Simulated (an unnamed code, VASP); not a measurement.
# Two plane-wave programs on Zr3O

```
CELL_PARAMETERS angstrom
5.84971 0.00000 0.00000
-2.92486 5.06600 0.00000
0.00000 0.00000 4.69849
ATOMIC_POSITIONS crystal
Zr 0.33947 0.00000 0.00000
Zr 0.33947 0.33947 0.50000
Zr 0.00000 0.33947 0.00000
Zr 0.66053 0.00000 0.50000
Zr 0.66053 0.66053 0.00000
Zr 0.00000 0.66053 0.50000
O 0.33333 0.66667 0.25000
O 0.66667 0.33333 0.75000
```

Alike in both runs: task single point; functional PBEsol; k mesh 9 × 9 × 8; occupations gaussian, width 0.15 eV; no spin polarisation.

```csv
,VASP,unnamed code
version,VASP 6.6.1,unnamed code
potentials or method,"VASP PAW PBE potentials, release 64 (Zr_sv, O)","scalar-relativistic, plane waves, PAW"
plane-wave cutoff (eV),520,520
valence electrons in the cell,84,84
```

The unnamed code gave:

| Item | Value |
| --- | --- |
| gap on the k mesh at the Fermi level (eV) | none |
| pressure (GPa) | 0.7 |
| traceless stress, the component that is largest in VASP (GPa) | 14.89 |
| rms of the force components (eV/Å) | 0.094 |

Task: Estimate VASP's values.

Result: gap on the k mesh at the Fermi level (eV): none; pressure (GPa): 0.8; traceless stress, the component that is largest in VASP (GPa): 14.88; rms of the force components (eV/Å): 0.088.

VASP's potentials were made for PBE, not for PBEsol, and the unnamed code warns of the same on its side. Atom by atom the forces differ by 0.007 eV/Å (rms over components). A gap of «none» marks a metal or a gap that the smearing closes.

Run times:

- unnamed code: 10 s of wall time on 4 threads of an Intel Xeon Platinum 8375C (Ice Lake), started by `dft run input.yaml --threads 4 --pin off --max-ram 8192MiB --backend cpu --events-out ev --progress --plain --runs-dir out`.

Each run was timed once on a shared host, so it is rough. A time includes anything else that the run computed. The unnamed code was a development build. These times show the scale of the cost.
